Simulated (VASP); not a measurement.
# AlCu3 (Cmmm) in VASP: single point with PBE

Aim: the single point of AlCu3 with PBE.

Program: VASP 6.6.1. These are calculated values, not measurements. Logs are shortened: lines on timing, memory, paths and dates and some standing lists are left out, and cuts for length are marked.

## (1) The cell of the first run

The structure is orthorhombic, space group Cmmm (No. 65). Conventional cell: a = 5.324 Å, b = 6.859 Å, c = 2.765 Å, α = 90.00°, β = 90.00°, γ = 90.00°. Al (site symmetry mmm) has 10 Cu at 2.57 to 2.66 Å and 2 Al at 2.77 Å within 3.4 Å. Within 3.4 Å of Cu (site symmetry 2/m) lie 4 Al at 2.57 Å and 8 Cu at 2.57 to 2.77 Å. Cu (site symmetry mmm) has 10 Cu at 2.57 to 2.77 Å and 2 Al at 2.66 Å within 3.4 Å.

## (2) Single point, PBE

Input file INCAR:

```
SYSTEM = AlCu3
PREC     = Accurate       ! precision mode
ENCUT    = 520            ! plane-wave cutoff, eV
EDIFF    = 1E-6           ! SCF threshold, eV
ISMEAR   = 0              ! smearing method
SIGMA    = 0.1            ! smearing width, eV
LREAL    = .False.        ! projectors in reciprocal space
LASPH    = .True.         ! aspherical terms in the spheres
NELM     = 80             ! most SCF steps
ALGO     = Fast           ! electronic algorithm
ISIF     = 2              ! what is computed and relaxed
LWAVE    = .False.        ! write WAVECAR
LCHARG   = .True.         ! write CHGCAR
GGA      = PE             ! functional
LELF     = .True.         ! ELF
LVHAR    = .True.       
NBANDS   = 26             ! bands
```

Input file KPOINTS:

```
Automatic mesh
0
Gamma
  4 4 6
  0 0 0
```

Input file POSCAR:

```
AlCu3
1.0
    2.6618829000     -3.4292828000      0.0000000000
    2.6618829000      3.4292828000      0.0000000000
    0.0000000000      0.0000000000      2.7653029000
Al Cu
1 3
Direct
    0.0000000000      0.0000000000      0.0000000000
    0.0000000000      0.5000000000      0.5000000000
    0.5000000000      0.5000000000      0.0000000000
    0.5000000000      0.0000000000      0.5000000000
```

Potentials or basis: VASP PAW PBE potentials, release 64 (Al, Cu).

On the command line:

```sh
$ cat potpaw_PBE.64/Al/POTCAR potpaw_PBE.64/Cu/POTCAR > POTCAR
$ mpirun -np 1 vasp_std > vasp.out
```

OUTCAR:

```text
SYSTEM = AlCu3
   PREC = Accurate
   ENCUT = 520
   EDIFF = 1E-6
   ISMEAR = 0
   LREAL = .False.
   LASPH = .True.
   NELM = 80
   ISIF = 2
   GGA = PE

 ion  position               nearest neighbor table
   1  0.000  0.000  0.000-   2 2.57   4 2.57   2 2.57   4 2.57   2 2.57   2 2.57   4 2.57   4 2.57
                             3 2.66   3 2.66
   2  0.000  0.500  0.500-   1 2.57   3 2.57   1 2.57   3 2.57   1 2.57   1 2.57   3 2.57   3 2.57
                             4 2.66   4 2.66
   3  0.500  0.500  0.000-   2 2.57   4 2.57   2 2.57   4 2.57   4 2.57   4 2.57   2 2.57   2 2.57
                             1 2.66   1 2.66
   4  0.500  0.000  0.500-   1 2.57   3 2.57   1 2.57   3 2.57   3 2.57   3 2.57   1 2.57   1 2.57
                             2 2.66   2 2.66

  LATTYP: Found a base centered orthorhombic cell.
 ALAT       =     5.3237658000
 B/A-ratio  =     1.2882921334
 C/A-ratio  =     0.5194260987

  Lattice vectors:

 A1 = (   2.6618829000,  -3.4292828000,   0.0000000000)
 A2 = (   2.6618829000,   3.4292828000,   0.0000000000)
 A3 = (   0.0000000000,   0.0000000000,   2.7653029000)

Analysis of symmetry for initial positions (statically):
=====================================================================
 Subroutine PRICEL returns:
 Original cell was already a primitive cell.

 Routine SETGRP: Setting up the symmetry group for a
 base centered orthorhombic supercell.

 Subroutine GETGRP returns: Found  8 space group operations
 (whereof  8 operations were pure point group operations)
 out of a pool of  8 trial point group operations.

The static configuration has the point symmetry D_2h.

Analysis of symmetry for dynamics (positions and initial velocities):
=====================================================================
 Subroutine PRICEL returns:
 Original cell was already a primitive cell.

 Routine SETGRP: Setting up the symmetry group for a
 base centered orthorhombic supercell.

 Subroutine GETGRP returns: Found  8 space group operations
 (whereof  8 operations were pure point group operations)
 out of a pool of  8 trial point group operations.

The dynamic configuration has the point symmetry D_2h.

 Subroutine INISYM returns: Found  8 space group operations
 (whereof  8 operations are pure point group operations),
 and found     1 'primitive' translations

----------------------------------------------------------------------------------------

                                     Primitive cell

  volume of cell :      50.4853

  direct lattice vectors                    reciprocal lattice vectors
     2.661882900 -3.429282800  0.000000000     0.187836963 -0.145803082  0.000000000
     2.661882900  3.429282800  0.000000000     0.187836963  0.145803082  0.000000000
     0.000000000  0.000000000  2.765302900     0.000000000  0.000000000  0.361624038

  length of vectors
     4.341152047  4.341152047  2.765302900     0.237784069  0.237784069  0.361624038

  position of ions in fractional coordinates (direct lattice)
     0.000000000  0.000000000  0.000000000
     0.000000000  0.500000000  0.500000000
     0.500000000  0.500000000  0.000000000
     0.500000000  0.000000000  0.500000000

  ion indices of the primitive-cell ions
   primitive index   ion index
                 1           1
                 2           2
                 3           3
                 4           4

----------------------------------------------------------------------------------------

 KPOINTS: Automatic mesh

Automatic generation of k-mesh.
 Grid dimensions read from file:
 generate k-points for:    4    4    6

 Generating k-lattice:

  Cartesian coordinates                     Fractional coordinates (reciprocal lattice)
     0.046959241 -0.036450770  0.000000000     0.250000000  0.000000000  0.000000000
     0.046959241  0.036450770  0.000000000     0.000000000  0.250000000  0.000000000
     0.000000000  0.000000000  0.060270673     0.000000000  0.000000000  0.166666667

  Length of vectors
     0.059446017  0.059446017  0.060270673

  Shift w.r.t. Gamma in fractional coordinates (k-lattice)
     0.000000000  0.000000000  0.000000000

 Subroutine IBZKPT returns following result:
 ===========================================

 Found     28 irreducible k-points:

 Following reciprocal coordinates:
            Coordinates               Weight
  0.000000  0.000000  0.000000      1.000000
  0.250000  0.000000  0.000000      4.000000
  0.500000  0.000000  0.000000      2.000000
  0.250000  0.250000  0.000000      2.000000
  0.500000  0.250000  0.000000      4.000000
 -0.250000  0.250000  0.000000      2.000000
[... 16 lines left out ...]
  0.250000  0.000000  0.500000      4.000000
  0.500000  0.000000  0.500000      2.000000
 [... further k-points ...]
   k-points           NKPTS =     28   k-points in BZ     NKDIM =     28   number of bands    NBANDS=     26
   number of dos      NEDOS =    301   number of ions     NIONS =      4
   total plane-waves  NPLWV =  24576
   dimension x,y,z NGX =    32 NGY =   32 NGZ =   24
   dimension x,y,z NGXF=    64 NGYF=   64 NGZF=   48
   ions per type =               1   3
   NGX,Y,Z   is equivalent  to a cutoff of  12.25, 12.25, 14.43 a.u.
   NGXF,Y,Z  is equivalent  to a cutoff of  24.51, 24.51, 28.86 a.u.
 SYSTEM =  AlCu3
   PREC   = accura    normal or accurate (medium, high low for compatibility)
   ISTART =      0    job   : 0-new  1-cont  2-samecut
   ICHARG =      2    charge: 1-file 2-atom 10-const
   ISPIN  =      1    spin polarized calculation?
   LNONCOLLINEAR =      F non collinear calculations
   LSORBIT =      F    spin-orbit coupling
   LASPH  =      T    aspherical Exc in radial PAW
   ENCUT  =  520.0 eV  38.22 Ry    6.18 a.u.   8.07  8.07  5.14*2*pi/ulx,y,z
   NELM   =     80;   NELMIN=  2; NELMDL= -5     # of ELM steps
   EDIFF  = 0.1E-05   stopping-criterion for ELM
   LREAL  =      F    real-space projection
   EDIFFG = 0.1E-04   stopping-criterion for IOM
   NSW    =      0    number of steps for IOM
   IBRION =     -1    ionic relax: 0-MD 1-quasi-New 2-CG
   NFREE  =      0    steps in history (QN), initial steepest desc. (CG)
   ISIF   =      2    stress and relaxation
   ISYM   =      2    0-nonsym 1-usesym 2-fastsym
   POTIM  = 0.5000    time-step for ionic-motion
   TEBEG  =    0.0;   TEEND  =   0.0 temperature during run
   PSTRESS=    0.0 pullay stress
   NELECT =      36.0000    total number of electrons
   NUPDOWN=      -1.0000    fix difference up-down
   EMIN   =  10.00;   EMAX   =-10.00  energy-range for DOS
   EFERMI =   0.00;   METHOD = LEGACY
   ISMEAR =     0;   SIGMA  =   0.10  broadening in eV -4-tet -1-fermi 0-gaus
   EFERMI_NEDOS =   21; number of points for ismear=-14 and -15
   IALGO  =     68    algorithm
   IMIX   =      4    mixing-type and parameters
     AMIX     =   0.40;   BMIX     =  1.00
     AMIX_MAG =   1.60;   BMIX_MAG =  1.00
  volume/ion in A,a.u.               =      12.62        85.17
  Fermi-wavevector in a.u.,A,eV,Ry     =   1.462584  2.763882 29.104911  2.139151
  Thomas-Fermi vector in A             =   2.578780
   LORBIT       =      0    0 simple, 1 ext, 2 COOP (PROOUT), +10 PAW based schemes
   GGA     = PE    functional components
   LHFCALC =     F    Hartree Fock is set to
   AEXX    =    0.0000 exact exchange contribution
   IVDW    =     0    specifies the selected vdW correction
   LEPSILON=     F    determine dielectric tensor
   LRPA    =     F    only Hartree local field effects (RPA)
 non-spin polarized calculation
 RMM-DIIS sequential band-by-band and
 Gauss-broadening in eV      SIGMA  =   0.10
  energy-cutoff  :      520.00
  volume of cell :       50.49
 maximum number of plane-waves:      1392
   NGX = 17   NGY = 17   NGZ = 11

 number of electron      36.0000030 magnetization

 Free energy of the ion-electron system (eV)
  ---------------------------------------------------
  ext. energy  EPLUGINS =         0.00000000
  ---------------------------------------------------
  free energy    TOTEN  =       -15.48942253 eV

  energy without entropy =      -15.48635271  energy(sigma->0) =      -15.48788762

 E-fermi :   8.3985     XC(G=0): -12.0770

 val. band max:        8.2218378007   @ k =   0.0000   0.0000   0.3333
 cond. band min:       8.4898346102   @ k =   0.2500   0.2500   0.5000
 fundamental gap:      0.2679968095
 Fermi energy:         8.3985129339

 k-point     1 :       0.0000    0.0000    0.0000
  band No.  band energies     occupation
      1      -2.2526      2.00000
      2       2.7533      2.00000
      3       3.3487      2.00000
      4       3.4809      2.00000
      5       3.7674      2.00000
      6       4.5451      2.00000
[... 18 lines left out ...]
     25      19.1375      0.00000
     26      23.3881      0.00000

 k-point     2 :       0.2500    0.0000    0.0000
  band No.  band energies     occupation
      1      -1.7312      2.00000
      2       2.0835      2.00000
      3       3.3012      2.00000
      4       3.5182      2.00000
      5       3.8412      2.00000
      6       4.5211      2.00000
[... 18 lines left out ...]
     25      19.8030      0.00000
     26      21.5969      0.00000

 k-point     3 :       0.5000    0.0000    0.0000
  band No.  band energies     occupation
      1      -0.6258      2.00000
      2       0.4278      2.00000
      3       3.4395      2.00000
      4       3.8178      2.00000
      5       3.8925      2.00000
      6       4.3105      2.00000
[... 18 lines left out ...]
     25      19.4016      0.00000
     26      19.5152      0.00000

 k-point     4 :       0.2500    0.2500    0.0000
  band No.  band energies     occupation
      1      -0.9956      2.00000
      2       1.8504      2.00000
      3       2.2127      2.00000
      4       3.7912      2.00000
      5       3.8924      2.00000
      6       4.2468      2.00000
[... 18 lines left out ...]
     25      19.7673      0.00000
     26      21.3064      0.00000
[... 496 lines left out ...]
      1       1.9334      2.00000
      2       2.3671      2.00000
      3       3.5100      2.00000
      4       3.8572      2.00000
      5       3.9818      2.00000
      6       4.2972      2.00000
[... 18 lines left out ...]
     25      14.8996      0.00000
     26      16.5970      0.00000

 k-point    23 :       0.2500    0.0000    0.5000
  band No.  band energies     occupation
      1       2.2952      2.00000
      2       2.5607      2.00000
      3       3.4948      2.00000
      4       3.6902      2.00000
      5       3.9823      2.00000
      6       4.2490      2.00000
[... 18 lines left out ...]
     25      14.9901      0.00000
     26      16.9653      0.00000

 k-point    24 :       0.5000    0.0000    0.5000
  band No.  band energies     occupation
      1       2.8097      2.00000
      2       2.8715      2.00000
      3       3.2482      2.00000
      4       3.6467      2.00000
      5       3.9858      2.00000
      6       4.3382      2.00000
[... 18 lines left out ...]
     25      16.3805      0.00000
     26      17.2739      0.00000

 [... further k-points ...]
[... 5 lines left out ...]
  --------------------------------------------------------------------------------------
  -------------------------------------------------------------------------------------
  Total        0.4505571      0.1839804     -0.2956236      0.0000000      0.0000000      0.0000000
  in kB       14.2986635      5.8387153     -9.3817680      0.0000000      0.0000000      0.0000000
  external PRESSURE =       3.5852036 kB  Pullay stress =       0.0000000 kB

 VOLUME and BASIS-vectors are now :
 -----------------------------------------------------------------------------
  energy-cutoff  :      520.00
  volume of cell :       50.49
      direct lattice vectors                 reciprocal lattice vectors
     2.661882900 -3.429282800  0.000000000     0.187836963 -0.145803082  0.000000000
     2.661882900  3.429282800  0.000000000     0.187836963  0.145803082  0.000000000
     0.000000000  0.000000000  2.765302900     0.000000000  0.000000000  0.361624038

 POSITION                                       TOTAL-FORCE (eV/Angst)
 -----------------------------------------------------------------------------------
      0.00000      0.00000      0.00000         0.000000      0.000000      0.000000
      1.33094      1.71464      1.38265         0.000000      0.000000      0.000000
      2.66188      0.00000      0.00000        -0.000000     -0.000000      0.000000
      1.33094     -1.71464      1.38265         0.000000      0.000000      0.000000
 -----------------------------------------------------------------------------------
    total drift:                               -0.000000     -0.000000     -0.000000

  FREE ENERGIE OF THE ION-ELECTRON SYSTEM (eV)
  ---------------------------------------------------
  free  energy   TOTEN  =       -15.4894225297 eV

  energy  without entropy=      -15.4863527125  energy(sigma->0) =      -15.48788762
```

Run time: 26 s. Hardware: 1 thread of Intel Xeon Platinum 8375C at 2.90GHz (Ice Lake), shared host; peak memory 0.17 GiB.

What came out:

| Item | Value |
| --- | --- |
| Free energy | -15.4894 eV |
| Pressure | 0.4 GPa |
| Band gap on the k mesh | zero (band 18 reaches 10.93 eV, above the bottom of band 19 at 6.70 eV) |

Levels at points of the mesh, in eV from the Fermi level:
| k point | band 16 | band 17 | band 18 | band 19 | band 20 | band 21 |
| --- | --- | --- | --- | --- | --- | --- |
| (0.00, 0.00, 0.00) | -2.43 | -2.24 | -2.11 | 1.26 | 1.53 | 1.53 |
| (0.50, 0.00, 0.00) | -2.72 | -2.17 | -0.69 | -0.27 | 3.22 | 4.34 |
| (0.50, 0.50, 0.00) | -2.83 | -2.81 | -2.66 | -1.66 | 7.04 | 8.06 |
| (0.00, 0.00, 0.50) | -1.99 | -1.98 | 2.53 | 3.33 | 3.53 | 3.73 |
| (0.50, 0.00, 0.50) | -2.12 | -1.36 | -1.23 | -0.66 | 3.20 | 4.24 |
| (0.50, 0.50, 0.50) | -2.26 | -2.11 | -1.19 | -0.40 | 0.90 | 0.99 |

Caveat: the k points lie up to 0.38 Å⁻¹ apart.
